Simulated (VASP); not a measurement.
# Si3Se2 (P-4m2) in VASP: relaxation of cell and atoms with PBE

Aim: the relaxation of cell and atoms of Si3Se2 with PBE.

Everything below comes from runs of VASP 6.6.1. Logs are shortened: lines on timing, memory, paths and dates and some standing lists are left out, and cuts for length are marked.

## Step 1: The cell of the first run

Symmetry: P-4m2, No. 115, tetragonal system. The conventional cell has a = 3.620 Å, b = 3.620 Å, c = 6.708 Å, α = 90.00°, β = 90.00°, γ = 90.00°. Si (site symmetry -4m2) has 4 Se at 2.49 Å and 4 Si at 3.06 Å within 3.3 Å. Within 3.3 Å of Si (site symmetry 2mm) lie 5 Se at 2.52 to 2.67 Å and 6 Si at 3.06 to 3.11 Å. Within 3.3 Å of Se (site symmetry 2mm) lie 7 Si at 2.49 to 2.67 Å.

The cell was built from a structure type or drawn by symmetry, and may not be a known phase.

## Step 2: Relaxation of cell and atoms, PBE

The input, INCAR:

```
PREC     = Accurate       # precision mode
ENCUT    = 500            # plane-wave cutoff, eV
EDIFF    = 1E-7           # SCF threshold, eV
ISMEAR   = 0              # smearing method
SIGMA    = 0.2            # smearing width, eV
LREAL    = False          # projectors in reciprocal space
LASPH    = True           # aspherical terms in the spheres
NELM     = 120            # most SCF steps
ALGO     = Normal         # electronic algorithm
ISIF     = 3              # what is computed and relaxed
LWAVE    = False          # write WAVECAR
LCHARG   = False          # write CHGCAR
GGA      = PE             # functional
IBRION   = 2              # ionic algorithm
NSW      = 36             # ionic steps
EDIFFG   = -0.08          # ionic threshold
GGA_COMPAT= False        
NELMIN   = 4
```

The input, KPOINTS:

```
Automatic mesh
0
Gamma
  5 5 3
```

The input, POSCAR:

```
Si3Se2
1.0
    3.6196877000      0.0000000000      0.0000000000
    0.0000000000      3.6196877000      0.0000000000
    0.0000000000      0.0000000000      6.7075326300
Si Se
3 2
Direct
    0.0000000000      0.0000000000      0.0000000000
    0.5000000000      0.0000000000      0.6316150300
    0.0000000000      0.5000000000      0.3683849700
    0.5000000000      0.0000000000      0.2560060200
    0.0000000000      0.5000000000      0.7439939800
```

Potentials or basis: VASP PAW PBE potentials, release 64 (Si, Se).

Command:

```sh
cat potpaw_PBE.64/Si/POTCAR potpaw_PBE.64/Se/POTCAR > POTCAR
mpirun -np 1 vasp_std > vasp.out
```

OUTCAR:

```text
PREC = Accurate
   ENCUT = 500
   EDIFF = 1E-7
   ISMEAR = 0
   LREAL = False
   LASPH = True
   NELM = 120
   ISIF = 3
   GGA = PE
   IBRION = 2
   NSW = 36
   EDIFFG = -0.08
   NELMIN = 4

 ion  position               nearest neighbor table
   1  0.000  0.000  0.000-   4 2.49   5 2.49   5 2.49   4 2.49   3 3.06   2 3.06   2 3.06   3 3.06

   2  0.500  0.000  0.632-   4 2.52   5 2.67   5 2.67   5 2.67   5 2.67   1 3.06   1 3.06   3 3.11
                             3 3.11   3 3.11   3 3.11
   3  0.000  0.500  0.368-   5 2.52   4 2.67   4 2.67   4 2.67   4 2.67   1 3.06   1 3.06   2 3.11
                             2 3.11   2 3.11   2 3.11
   4  0.500  0.000  0.256-   1 2.49   1 2.49   2 2.52   3 2.67   3 2.67   3 2.67   3 2.67
   5  0.000  0.500  0.744-   1 2.49   1 2.49   3 2.52   2 2.67   2 2.67   2 2.67   2 2.67

  LATTYP: Found a simple tetragonal cell.
 ALAT       =     3.6196877000
 C/A-ratio  =     1.8530694319

  Lattice vectors:

 A1 = (   3.6196877000,   0.0000000000,   0.0000000000)
 A2 = (   0.0000000000,   3.6196877000,   0.0000000000)
 A3 = (   0.0000000000,   0.0000000000,   6.7075326300)

Analysis of symmetry for initial positions (statically):
=====================================================================
 Subroutine PRICEL returns:
 Original cell was already a primitive cell.

 Routine SETGRP: Setting up the symmetry group for a
 simple tetragonal supercell.

 Subroutine GETGRP returns: Found  8 space group operations
 (whereof  8 operations were pure point group operations)
 out of a pool of 16 trial point group operations.

The static configuration has the point symmetry D_2d.

Analysis of symmetry for dynamics (positions and initial velocities):
=====================================================================
 Subroutine PRICEL returns:
 Original cell was already a primitive cell.

 Routine SETGRP: Setting up the symmetry group for a
 simple tetragonal supercell.

 Subroutine GETGRP returns: Found  8 space group operations
 (whereof  8 operations were pure point group operations)
 out of a pool of 16 trial point group operations.

The dynamic configuration has the point symmetry D_2d.

 Subroutine INISYM returns: Found  8 space group operations
 (whereof  8 operations are pure point group operations),
 and found     1 'primitive' translations

----------------------------------------------------------------------------------------

                                     Primitive cell

  volume of cell :      87.8830

[... 79 lines left out ...]
   ENCUT  =  500.0 eV  36.75 Ry    6.06 a.u.   6.60  6.60 12.23*2*pi/ulx,y,z
   NELM   =    120;   NELMIN=  4; NELMDL= -5     # of ELM steps
   EDIFF  = 0.1E-06   stopping-criterion for ELM
   LREAL  =      F    real-space projection
   EDIFFG = -.8E-01   stopping-criterion for IOM
   NSW    =     36    number of steps for IOM
   IBRION =      2    ionic relax: 0-MD 1-quasi-New 2-CG
   NFREE  =      1    steps in history (QN), initial steepest desc. (CG)
   ISIF   =      3    stress and relaxation
   ISYM   =      2    0-nonsym 1-usesym 2-fastsym
   POTIM  = 0.5000    time-step for ionic-motion
   TEBEG  =    0.0;   TEEND  =   0.0 temperature during run
   PSTRESS=    0.0 pullay stress
   NELECT =      24.0000    total number of electrons
   NUPDOWN=      -1.0000    fix difference up-down
   EMIN   =  10.00;   EMAX   =-10.00  energy-range for DOS
   EFERMI =   0.00;   METHOD = LEGACY
   ISMEAR =     0;   SIGMA  =   0.20  broadening in eV -4-tet -1-fermi 0-gaus
   EFERMI_NEDOS =   21; number of points for ismear=-14 and -15
   IALGO  =     38    algorithm
   IMIX   =      4    mixing-type and parameters
     AMIX     =   0.40;   BMIX     =  1.00
     AMIX_MAG =   1.60;   BMIX_MAG =  1.00
  volume/ion in A,a.u.               =      17.58       118.61
  Fermi-wavevector in a.u.,A,eV,Ry     =   1.062128  2.007131 15.348952  1.128116
  Thomas-Fermi vector in A             =   2.197568
   LORBIT       =      0    0 simple, 1 ext, 2 COOP (PROOUT), +10 PAW based schemes
   GGA     = PE    functional components
   LHFCALC =     F    Hartree Fock is set to
   AEXX    =    0.0000 exact exchange contribution
   IVDW    =     0    specifies the selected vdW correction
   LEPSILON=     F    determine dielectric tensor
   LRPA    =     F    only Hartree local field effects (RPA)
 conjugate gradient relaxation of ions
 non-spin polarized calculation
 Gauss-broadening in eV      SIGMA  =   0.20
  energy-cutoff  :      500.00
  volume of cell :       87.88
 maximum number of plane-waves:      2256
 NGX is ok and might be reduce to    28
   NGX = 13   NGY = 13   NGZ = 25

--------------------------------------- Ionic step        1  -------------------------------------------

 number of electron      24.0000003 magnetization

 Free energy of the ion-electron system (eV)
  ---------------------------------------------------
  ext. energy  EPLUGINS =         0.00000000
  ---------------------------------------------------
  free energy    TOTEN  =       -19.56202919 eV

  energy without entropy =      -19.48350904  energy(sigma->0) =      -19.52276912

 E-fermi :   8.2696     XC(G=0): -10.5802

 val. band max:        8.2509254373   @ k =   0.2000   0.0000   0.0000
 cond. band min:       8.2862255274   @ k =   0.4000   0.2000   0.0000
 fundamental gap:      0.0353000901
 Fermi energy:         8.2696073892

 k-point     1 :       0.0000    0.0000    0.0000
  band No.  band energies     occupation
      1      -8.6912      2.00000
      2      -7.4224      2.00000
      3      -2.4912      2.00000
      4       2.5509      2.00000
      5       2.8423      2.00000
      6       2.8423      2.00000
[... 327 lines left out ...]
  FREE ENERGIE OF THE ION-ELECTRON SYSTEM (eV)
  ---------------------------------------------------
  free  energy   TOTEN  =       -20.3082149286 eV

  energy  without entropy=      -20.2572363290  energy(sigma->0) =      -20.28272563

[... ionic steps 4 to 11 ...]

--------------------------------------- Ionic step       12  -------------------------------------------

 number of electron      24.0000005 magnetization

------------------------ aborting loop because EDIFF is reached ----------------------------------------
[... 73 lines left out ...]
--------------------------------------- Ionic step       14  -------------------------------------------

 number of electron      24.0000005 magnetization

 Free energy of the ion-electron system (eV)
  ---------------------------------------------------
  ext. energy  EPLUGINS =         0.00000000
  ---------------------------------------------------
  free energy    TOTEN  =       -20.50116589 eV

  energy without entropy =      -20.46387747  energy(sigma->0) =      -20.48252168

 E-fermi :   5.6102     XC(G=0):  -9.6817

 val. band max:        5.5746256211   @ k =   0.2000   0.0000   0.0000
 cond. band min:       5.7262761255   @ k =   0.4000   0.4000   0.0000
 fundamental gap:      0.1516505044
 Fermi energy:         5.6101562439

 k-point     1 :       0.0000    0.0000    0.0000
  band No.  band energies     occupation
      1      -9.7095      2.00000
      2      -9.3214      2.00000
      3      -3.1906      2.00000
      4       0.0239      2.00000
      5       0.0459      2.00000
      6       1.7554      2.00000
[... 249 lines left out ...]
  FREE ENERGIE OF THE ION-ELECTRON SYSTEM (eV)
  ---------------------------------------------------
  free  energy   TOTEN  =       -20.5011658865 eV

  energy  without entropy=      -20.4638774737  energy(sigma->0) =      -20.48252168

 reached required accuracy - stopping structural energy minimisation
```

CONTCAR:

```text
Si3Se2
   1.00000000000000
     3.6258806195940441    0.0000000000000000    0.0000000000000000
    -0.0000000000000000    3.6258806195940441    0.0000000000000000
    -0.0000000000000000    0.0000000000000000    8.1936615262470305
  Si              Se
     3     2
Direct
     0.0000000000000000    0.0000000000000000    0.0000000000000000
     0.5000000000000000    1.0000000000000000    0.6685220409895957
     1.0000000000000000    0.5000000000000000    0.3314779590104043
     0.5000000000000000    0.0000000000000000    0.2438079924838782
     0.0000000000000000    0.5000000000000000    0.7561920075161217

  0.00000000E+00  0.00000000E+00  0.00000000E+00
  0.00000000E+00  0.00000000E+00  0.00000000E+00
  0.00000000E+00  0.00000000E+00  0.00000000E+00
  0.00000000E+00  0.00000000E+00  0.00000000E+00
  0.00000000E+00  0.00000000E+00  0.00000000E+00
```

Wall time 4.9 min (1 thread of Intel Xeon 8259CL, shared host); peak memory 0.2 GiB.

What came out:

- Free energy: -20.5012 eV
- Relaxed volume: 21.54 Å³/atom
- Relaxed cell: a = 3.626 Å, b = 3.626 Å, c = 8.194 Å, α = 90.00°, β = 90.00°, γ = 90.00°
- Space group after relaxing (to 0.1 Å): P-4m2 (No. 115)
- Energy gained by relaxing: 187.8 meV/atom
- Ionic steps: 14
- Pressure after relaxing: 0.0 GPa
- Largest force after relaxing: 0.070 eV/Å
- Band gap on the k mesh: zero (bands 12 and 13 overlap by 1.70 eV)

Forces on the atoms (eV/Å):
```
Si   0.000  0.000  0.000
Si   0.000  0.000  0.000
Si   0.000  0.000  0.000
Se   0.000  0.000 -0.070
Se   0.000  0.000  0.070
```

Stress tensor (GPa, compression positive):
```
 0.21  0.00  0.00
 0.00  0.21  0.00
 0.00  0.00 -0.47
```

Step by step:
| step | energy change (eV) | largest force (eV/Å) | pressure (GPa) | volume (Å³) |
| --- | --- | --- | --- | --- |
| 1 | 0.0000 | 0.5239 | 13.78 | 87.88 |
| 2 | -0.7403 | 0.2862 | -1.26 | 108.51 |
| 3 | -0.7462 | 0.2971 | -0.29 | 106.49 |
| 4 | -0.7461 | 0.2948 | -0.48 | 106.88 |
| 5 | -0.7727 | 0.3005 | -0.47 | 106.53 |
| 6 | -0.8361 | 0.2923 | -0.09 | 105.37 |
| 7 | -0.8584 | 0.3728 | 2.04 | 102.60 |
| 8 | -0.8720 | 0.2523 | 0.89 | 103.90 |
| 9 | -0.8982 | 0.2358 | -0.21 | 106.26 |
| 10 | -0.9048 | 0.2175 | -0.92 | 108.05 |
| 11 | -0.9237 | 0.1812 | -0.43 | 107.59 |
| 12 | -0.9319 | 0.1318 | 0.18 | 107.10 |
| 13 | -0.9321 | 0.1241 | 0.28 | 107.03 |
| 14 | -0.9391 | 0.0701 | -0.02 | 107.72 |

Final structure:
```yaml
crystal:
  lattice:
    - [3.62588, 0.00000, 0.00000]
    - [0.00000, 3.62588, 0.00000]
    - [0.00000, 0.00000, 8.19366]
  atoms:
    - { symbol: Si, position: [0.00000, 0.00000, 0.00000] }
    - { symbol: Si, position: [0.50000, 0.00000, 0.66852] }
    - { symbol: Si, position: [0.00000, 0.50000, 0.33148] }
    - { symbol: Se, position: [0.50000, 0.00000, 0.24381] }
    - { symbol: Se, position: [0.00000, 0.50000, 0.75619] }
```

Caveat: the volume moved by over 15 % at a fixed basis, so the end points are rough; the relaxation stopped at a loose force limit of 0.08 eV/Å, so its end isn't a converged minimum.
